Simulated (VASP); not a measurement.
Mg3SnO4: relaxation of cell and atoms with PBE

Crystal: Mg3SnO4.

```xyz
8
Lattice="2.8956 1.6718 4.3031 -2.8956 1.6718 4.3031 0.0000 -3.3436 4.3031" Properties=species:S:1:pos:R:3 pbc="T T T"
Mg    0.0000   -1.6718    2.1516
Mg    1.4478    0.8359    2.1516
Mg   -1.4478    0.8359    2.1516
Sn    0.0000    0.0000    6.4547
O     0.0000    1.6718    4.3031
O    -1.4478   -0.8359    4.3031
O     1.4478   -0.8359    4.3031
O     0.0000    0.0000    0.0000
```

The cell was generated, and may not be a known phase.

```yaml
Program: VASP 6.6.1
Task: relaxation of cell and atoms
Functional: PBE
Potentials_or_basis: VASP PAW PBE potentials, release 64 (Mg, Sn_d, O)
Cutoff: 600 eV
k_mesh: 3 × 3 × 3
Occupations: gaussian, width 0.15 eV
Spin: no spin polarisation
Dipole_correction: no
Further_INCAR_settings: ALGO = Normal; EDIFF = 1e-07; IBRION = 2; EDIFFG = -0.08; NSW = 36; ISIF = 3
```

```json
{"Relaxed volume": "11.98 Å³/atom", "Relaxed cell": "a = 4.576 Å, b = 4.576 Å, c = 4.576 Å, α = 89.72°, β = 89.72°, γ = 89.72°", "Space group after relaxing (to 0.1 Å)": "Pm-3m (No. 221)", "Pressure after relaxing": "-0.3 GPa", "Band gap on the k mesh": "0.47 eV (least direct gap 2.35 eV)"}
```

Stress tensor (GPa, compression positive):
```
 0.00  0.00  0.00
 0.00  0.00  0.00
 0.00  0.00 -0.83
```

Final structure:
```
Mg Sn O
1.0
     3.22761    1.86346    2.65479
    -3.22761    1.86346    2.65479
     0.00000   -3.72692    2.65479
Mg Sn O
3 1 4
Direct
  0.00000 0.00000 0.50000
  0.50000 0.00000 0.00000
  0.00000 0.50000 0.00000
  0.50000 0.50000 0.50000
  0.50000 0.50000 0.00000
  0.00000 0.50000 0.50000
  0.50000 0.00000 0.50000
  0.00000 0.00000 0.00000
```

Levels at points of the mesh, in eV from the valence-band top:
```tsv
k point	band 20	band 21	band 22	band 23	band 24	band 25
(0.00, 0.00, 0.00)	-3.91	-3.86	-3.86	0.47	3.68	3.68
```

Run time: 6.4 min on 1 thread of Intel Xeon 8481C (shared host), peak memory 0.36 GiB.

Caveat: the k points lie up to 0.46 Å⁻¹ apart in the final cell; the volume moved by over 15 % at a fixed basis, so the end points are rough; semilocal functionals underestimate gaps, and a narrow one can read as zero; spin-orbit coupling is left out, which moves the levels of the heavy elements. A k mesh can miss the band edges.
